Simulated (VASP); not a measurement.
# SnO2 (P4_2/mnm) in VASP: notebook, part 2 of 3

VASP 6.6.1.

### 3 Relaxation of cell and atoms, PBEsol+D3(BJ)

This run uses another cell than the first one, of 11.92 Å³/atom.

INCAR

```
PREC = Accurate
ENCUT = 600
EDIFF = 1E-6
ISMEAR = -1
SIGMA = 0.05
LREAL = False
LASPH = True
NELM = 60
ALGO = Normal
ISIF = 3
LWAVE = False
LCHARG = False
GGA = PS
IVDW = 12
IBRION = 2
NSW = 60
EDIFFG = -0.01
```

KPOINTS

```
regular mesh
0
Gamma
  6 6 8
```

POSCAR

```
SnO2
1.0
    4.7380000000      0.0000000000      0.0000000000
    0.0000000000      4.7380000000      0.0000000000
    0.0000000000      0.0000000000      3.1865000000
Sn O
2 4
Direct
    0.5000000000      0.5000000000      0.5000000000
    0.0000000000      0.0000000000      0.0000000000
    0.8071000000      0.1929000000      0.5000000000
    0.6929000000      0.6929000000      0.0000000000
    0.1929000000      0.8071000000      0.5000000000
    0.3071000000      0.3071000000      0.0000000000
```

Potentials or basis: VASP PAW PBE potentials, release 64 (Sn_d, O).

Started as:

```bash
$ cat potpaw_PBE.64/Sn_d/POTCAR potpaw_PBE.64/O/POTCAR > POTCAR
$ mpirun -np 1 vasp_std > vasp.out
```

OUTCAR:

```text
PREC = Accurate
   ENCUT = 600
   EDIFF = 1E-6
   ISMEAR = -1
   LREAL = False
   LASPH = True
   NELM = 60
   ISIF = 3
   GGA = PS
   IVDW = 12
   IBRION = 2
   NSW = 60
   EDIFFG = -0.01
 IVDW          = 12

 ion  position               nearest neighbor table
   1  0.500  0.500  0.500-   4 2.05   6 2.05   4 2.05   6 2.05   5 2.06   3 2.06   2 3.71   2 3.71
                             2 3.71   2 3.71   2 3.71   2 3.71   2 3.71   2 3.71
   2  0.000  0.000  0.000-   3 2.05   5 2.05   3 2.05   5 2.05   4 2.06   6 2.06   1 3.71   1 3.71
                             1 3.71   1 3.71   1 3.71   1 3.71   1 3.71   1 3.71
   3  0.807  0.193  0.500-   2 2.05   2 2.05   1 2.06
   4  0.693  0.693  0.000-   1 2.05   1 2.05   2 2.06
   5  0.193  0.807  0.500-   2 2.05   2 2.05   1 2.06
   6  0.307  0.307  0.000-   1 2.05   1 2.05   2 2.06

  LATTYP: Found a simple tetragonal cell.
 ALAT       =     4.7380000000
 C/A-ratio  =     0.6725411566

  Lattice vectors:

 A1 = (   4.7380000000,   0.0000000000,   0.0000000000)
 A2 = (   0.0000000000,   4.7380000000,   0.0000000000)
 A3 = (   0.0000000000,   0.0000000000,   3.1865000000)

Analysis of symmetry for initial positions (statically):
=====================================================================
 Subroutine PRICEL returns:
 Original cell was already a primitive cell.

 Routine SETGRP: Setting up the symmetry group for a
 simple tetragonal supercell.

 Subroutine GETGRP returns: Found 16 space group operations
 (whereof  8 operations were pure point group operations)
 out of a pool of 16 trial point group operations.

The static configuration has the point symmetry D_2h.
 The point group associated with its full space group is D_4h.

Analysis of symmetry for dynamics (positions and initial velocities):
=====================================================================
 Subroutine PRICEL returns:
 Original cell was already a primitive cell.

 Routine SETGRP: Setting up the symmetry group for a
 simple tetragonal supercell.

 Subroutine GETGRP returns: Found 16 space group operations
 (whereof  8 operations were pure point group operations)
 out of a pool of 16 trial point group operations.

The dynamic configuration has the point symmetry D_2h.
 The point group associated with its full space group is D_4h.

 Subroutine INISYM returns: Found 16 space group operations
 (whereof  8 operations are pure point group operations),
 and found     1 'primitive' translations

----------------------------------------------------------------------------------------

                                     Primitive cell

  volume of cell :      71.5326

  direct lattice vectors                    reciprocal lattice vectors
     4.738000000  0.000000000  0.000000000     0.211059519  0.000000000  0.000000000
     0.000000000  4.738000000  0.000000000     0.000000000  0.211059519  0.000000000
     0.000000000  0.000000000  3.186500000     0.000000000  0.000000000  0.313823945

  length of vectors
     4.738000000  4.738000000  3.186500000     0.211059519  0.211059519  0.313823945

  position of ions in fractional coordinates (direct lattice)
     0.500000000  0.500000000  0.500000000
     0.000000000  0.000000000  0.000000000
     0.807100000  0.192900000  0.500000000
     0.692900000  0.692900000  0.000000000
     0.192900000  0.807100000  0.500000000
     0.307100000  0.307100000  0.000000000

  ion indices of the primitive-cell ions
   primitive index   ion index
                 1           1
                 2           2
                 3           3
                 4           4
                 5           5
                 6           6

----------------------------------------------------------------------------------------

 KPOINTS: regular mesh

Automatic generation of k-mesh.
 Grid dimensions read from file:
 generate k-points for:    6    6    8

 Generating k-lattice:

  Cartesian coordinates                     Fractional coordinates (reciprocal lattice)
     0.035176586  0.000000000  0.000000000     0.166666667  0.000000000  0.000000000
     0.000000000  0.035176586  0.000000000     0.000000000  0.166666667  0.000000000
     0.000000000  0.000000000  0.039227993     0.000000000  0.000000000  0.125000000

  Length of vectors
     0.035176586  0.035176586  0.039227993

  Shift w.r.t. Gamma in fractional coordinates (k-lattice)
     0.000000000  0.000000000  0.000000000

 Subroutine IBZKPT returns following result:
 ===========================================

 Found     50 irreducible k-points:

 Following reciprocal coordinates:
            Coordinates               Weight
  0.000000  0.000000  0.000000      1.000000
  0.166667  0.000000  0.000000      4.000000
  0.333333  0.000000  0.000000      4.000000
  0.500000  0.000000  0.000000      2.000000
  0.166667  0.166667  0.000000      4.000000
  0.333333  0.166667  0.000000      8.000000
[... 16 lines left out ...]
  0.333333  0.000000  0.250000      8.000000
  0.500000  0.000000  0.250000      4.000000
 [... further k-points ...]
   k-points           NKPTS =     50   k-points in BZ     NKDIM =     50   number of bands    NBANDS=     31
   number of dos      NEDOS =    301   number of ions     NIONS =      6
   total plane-waves  NPLWV =  44800
   dimension x,y,z NGX =    40 NGY =   40 NGZ =   28
   dimension x,y,z NGXF=    80 NGYF=   80 NGZF=   56
   ions per type =               2   4
   NGX,Y,Z   is equivalent  to a cutoff of  14.04, 14.04, 14.61 a.u.
   NGXF,Y,Z  is equivalent  to a cutoff of  28.07, 28.07, 29.22 a.u.
 SYSTEM =  unknown system
   PREC   = accura    normal or accurate (medium, high low for compatibility)
   ISTART =      0    job   : 0-new  1-cont  2-samecut
   ICHARG =      2    charge: 1-file 2-atom 10-const
   ISPIN  =      1    spin polarized calculation?
   LNONCOLLINEAR =      F non collinear calculations
   LSORBIT =      F    spin-orbit coupling
   LASPH  =      T    aspherical Exc in radial PAW
   ENCUT  =  600.0 eV  44.10 Ry    6.64 a.u.   9.46  9.46  6.36*2*pi/ulx,y,z
   NELM   =     60;   NELMIN=  2; NELMDL= -5     # of ELM steps
   EDIFF  = 0.1E-05   stopping-criterion for ELM
   LREAL  =      F    real-space projection
   EDIFFG = -.1E-01   stopping-criterion for IOM
   NSW    =     60    number of steps for IOM
   IBRION =      2    ionic relax: 0-MD 1-quasi-New 2-CG
   NFREE  =      1    steps in history (QN), initial steepest desc. (CG)
   ISIF   =      3    stress and relaxation
   ISYM   =      2    0-nonsym 1-usesym 2-fastsym
   POTIM  = 0.5000    time-step for ionic-motion
   TEBEG  =    0.0;   TEEND  =   0.0 temperature during run
   PSTRESS=    0.0 pullay stress
   NELECT =      52.0000    total number of electrons
   NUPDOWN=      -1.0000    fix difference up-down
   EMIN   =  10.00;   EMAX   =-10.00  energy-range for DOS
   EFERMI =   0.00;   METHOD = LEGACY
   ISMEAR =    -1;   SIGMA  =   0.05  broadening in eV -4-tet -1-fermi 0-gaus
   EFERMI_NEDOS =   21; number of points for ismear=-14 and -15
   IALGO  =     38    algorithm
   IMIX   =      4    mixing-type and parameters
     AMIX     =   0.40;   BMIX     =  1.00
     AMIX_MAG =   1.60;   BMIX_MAG =  1.00
  volume/ion in A,a.u.               =      11.92        80.45
  Fermi-wavevector in a.u.,A,eV,Ry     =   1.472000  2.781677 29.480903  2.166785
  Thomas-Fermi vector in A             =   2.587068
   LORBIT       =      0    0 simple, 1 ext, 2 COOP (PROOUT), +10 PAW based schemes
   GGA     = PS    functional components
   LHFCALC =     F    Hartree Fock is set to
   AEXX    =    0.0000 exact exchange contribution
   IVDW    =    12    specifies the selected vdW correction
   LEPSILON=     F    determine dielectric tensor
   LRPA    =     F    only Hartree local field effects (RPA)
 conjugate gradient relaxation of ions
 non-spin polarized calculation
  energy-cutoff  :      600.00
  volume of cell :       71.53
 maximum number of plane-waves:      2409
 NGX is ok and might be reduce to    40

--------------------------------------- Ionic step        1  -------------------------------------------

 number of electron      52.0000000 magnetization

 Free energy of the ion-electron system (eV)
  ---------------------------------------------------
  ext. energy  EPLUGINS =         0.00000000
  ---------------------------------------------------
  free energy    TOTEN  =       -39.64548099 eV

  energy without entropy =      -39.64548091  energy(sigma->0) =      -39.64548095

------------------------ aborting loop because EDIFF is reached ----------------------------------------

 Edisp (eV)   -1.15969

 E8    (eV) :    -0.7317
[... 167 lines left out ...]
--------------------------------------- Ionic step        5  -------------------------------------------

 number of electron      52.0000003 magnetization

 Free energy of the ion-electron system (eV)
  ---------------------------------------------------
  ext. energy  EPLUGINS =         0.00000000
  ---------------------------------------------------
  free energy    TOTEN  =       -39.66795633 eV

  energy without entropy =      -39.66795597  energy(sigma->0) =      -39.66795615

 E-fermi :   6.4266     XC(G=0): -11.4857

 val. band max:        5.9033719721   @ k =   0.0000   0.0000   0.0000
 cond. band min:       6.9282640138   @ k =   0.0000   0.0000   0.0000
 fundamental gap:      1.0248920417
 Fermi energy:         6.4266260508

 k-point     1 :       0.0000    0.0000    0.0000
  band No.  band energies     occupation
      1     -15.1164      2.00000
      2     -14.3346      2.00000
      3     -14.0826      2.00000
      4     -14.0570      2.00000
      5     -14.0570      2.00000
      6     -13.9949      2.00000
[... 805 lines left out ...]
     30      14.4294      0.00000
     31      15.1993      0.00000

 [... further k-points ...]

------------------------ aborting loop because EDIFF is reached ----------------------------------------

 Edisp (eV)   -1.14776

 E8    (eV) :    -0.7241
[... 29 lines left out ...]
  FREE ENERGIE OF THE ION-ELECTRON SYSTEM (eV)
  ---------------------------------------------------
  free  energy   TOTEN  =       -40.8157152077 eV

  energy  without entropy=      -40.8157148464  energy(sigma->0) =      -40.81571503

 reached required accuracy - stopping structural energy minimisation
```

OSZICAR:

```text
N       E                     dE             d eps       ncg     rms          rms(c)
DAV:   1     0.691308085552E+03    0.69131E+03   -0.28511E+04  3332   0.285E+03
[... 40 lines left out ...]
       N       E                     dE             d eps       ncg     rms          rms(c)
DAV:   1    -0.396691825729E+02    0.37390E-03   -0.19125E-01  3233   0.410E+00    0.267E-01
DAV:   2    -0.396683579654E+02    0.82461E-03   -0.82409E-03  4061   0.862E-01    0.112E-01
DAV:   3    -0.396679804835E+02    0.37748E-03   -0.92149E-04  4256   0.527E-01    0.327E-02
DAV:   4    -0.396679560872E+02    0.24396E-04   -0.17499E-04  4797   0.181E-01    0.112E-02
DAV:   5    -0.396679558340E+02    0.25322E-06   -0.29101E-05  4198   0.435E-02    0.431E-03
DAV:   6    -0.396679563331E+02   -0.49906E-06   -0.14139E-06  2438   0.127E-02
   5 F= -.40815715E+02 E0= -.40815715E+02  d E =-.459895E-03
```

CONTCAR:

```text
SnO2
   1.00000000000000
     4.7468623164709625    0.0000000000000000    0.0000000000000000
     0.0000000000000000    4.7468623164709625    0.0000000000000000
     0.0000000000000000    0.0000000000000000    3.2066382271724603
  Sn              O
     2     4
Direct
     0.5000000000000000    0.5000000000000000    0.5000000000000000
     0.0000000000000000    0.0000000000000000    0.0000000000000000
     0.8060394939972919    0.1939605060027081    0.5000000000000000
     0.6939605060027081    0.6939605060027081    0.0000000000000000
     0.1939605060027081    0.8060394939972919    0.5000000000000000
     0.3060394939972919    0.3060394939972919    1.0000000000000000

  0.00000000E+00  0.00000000E+00  0.00000000E+00
  0.00000000E+00  0.00000000E+00  0.00000000E+00
  0.00000000E+00  0.00000000E+00  0.00000000E+00
  0.00000000E+00  0.00000000E+00  0.00000000E+00
  0.00000000E+00  0.00000000E+00  0.00000000E+00
  0.00000000E+00  0.00000000E+00  0.00000000E+00
```

Wall time 3 min (1 thread of Intel Xeon 6975P-C (Granite Rapids), shared host); peak memory 0.28 GiB.

Results:

```
Free energy                           : -40.8157 eV
Relaxed volume                        : 12.04 Å³/atom
Relaxed cell                          : a = 4.747 Å, b = 4.747 Å, c = 3.207 Å, α = 90.00°, β = 90.00°, γ = 90.00°
Space group after relaxing (to 0.1 Å) : P4_2/mnm (No. 136)
Energy gained by relaxing             : 1.8 meV/atom
Ionic steps                           : 5
Pressure after relaxing               : 0.1 GPa
Largest force after relaxing          : 0.004 eV/Å
Band gap on the k mesh                : 1.02 eV
Dispersion energy per atom            : -0.191 eV
```

Forces on the atoms (eV/Å):
```
Sn   0.000  0.000  0.000
Sn   0.000  0.000  0.000
O   -0.003  0.003  0.000
O    0.003  0.003  0.000
O    0.003 -0.003  0.000
O   -0.003 -0.003  0.000
```

Step by step:
```
step  energy change (eV)  largest force (eV/Å)  pressure (GPa)  volume (Å³)
   1              0.0000                0.2261            2.61        71.53
   2              0.0066                0.1447           -3.70        73.56
   3             -0.0101                0.0553           -0.29        72.40
   4             -0.0101                0.0582           -0.18        72.39
   5             -0.0105                0.0036            0.06        72.25
```

Final structure:
```
CELL_PARAMETERS angstrom
4.74686 0.00000 0.00000
0.00000 4.74686 0.00000
0.00000 0.00000 3.20664
ATOMIC_POSITIONS crystal
Sn 0.50000 0.50000 0.50000
Sn 0.00000 0.00000 0.00000
O 0.80604 0.19396 0.50000
O 0.69396 0.69396 0.00000
O 0.19396 0.80604 0.50000
O 0.30604 0.30604 0.00000
```

Caveat: the PAW data sets were made with another functional, which shifts forces and pressure a little; spin-orbit coupling is left out, which moves the levels of the heavy elements. Zero-point motion and thermal expansion aren't in these numbers.

(Part 2 of 3 ends here.)
